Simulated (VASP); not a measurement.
Here is a VASP 6.6.1 calculation.

File INCAR:

```
SYSTEM = Ta3N
ALGO = Normal
EDIFF = 1E-6
ENCUT = 520
GGA = PE
ISIF = 2
ISMEAR = 0
LASPH = .True.
LCHARG = .False.
LREAL = .False.
LWAVE = .False.
NBANDS = 27
NELM = 100
PREC = Accurate
SIGMA = 0.15
```

File KPOINTS:

```
k-points
0
Gamma
  18 18 6
  0 0 0
```

The input POSCAR:

```
Ta3N
1.0
    3.0217748255      0.0000000000      0.0000000000
   -1.5108874128      2.6169337634      0.0000000000
    0.0000000000      0.0000000000      7.5575881873
Ta N
3 1
Direct
    0.0000000000      0.0000000000      0.5000000000
    0.3333333333      0.6666666667      0.1616864937
    0.6666666667      0.3333333333      0.8264049453
    0.0000000000      0.0000000000      0.0000000000
```

Potentials or basis: VASP PAW PBE potentials, release 64 (Ta_pv, N).

Launch:

```sh
$ cat potpaw_PBE.64/Ta_pv/POTCAR potpaw_PBE.64/N/POTCAR > POTCAR
$ mpirun -np 1 vasp_std > vasp.out
```

Q: Predict the band gap on the k mesh.

A: Zero (bands 19 and 20 overlap by 0.93 eV).

Q: Estimate the largest force.

A: 1.444 eV/Å.

Q: What does it give for the pressure?

A: 2.5 GPa.

Forces in eV/Å, atoms in the order of the input:
```
Ta   0.000  0.000 -0.529
Ta   0.000  0.000  1.444
Ta   0.000  0.000 -0.225
N    0.000  0.000 -0.690
```

Caveat: the cell differs from its parent crystal (atom 2 (Ta) moved -0.090 Å along Cartesian [0 0 1]); spin-orbit coupling is left out, which moves the levels of the heavy elements; forces of over 1 eV/Å act on the atoms, so gaps and moduli don't describe the material at rest.

Timing: the PBE single point behind this (4 atoms in its input) took 2 min on one MPI rank of Intel Xeon 6975P-C (Granite Rapids). The host was shared with other jobs, which can slow a run.
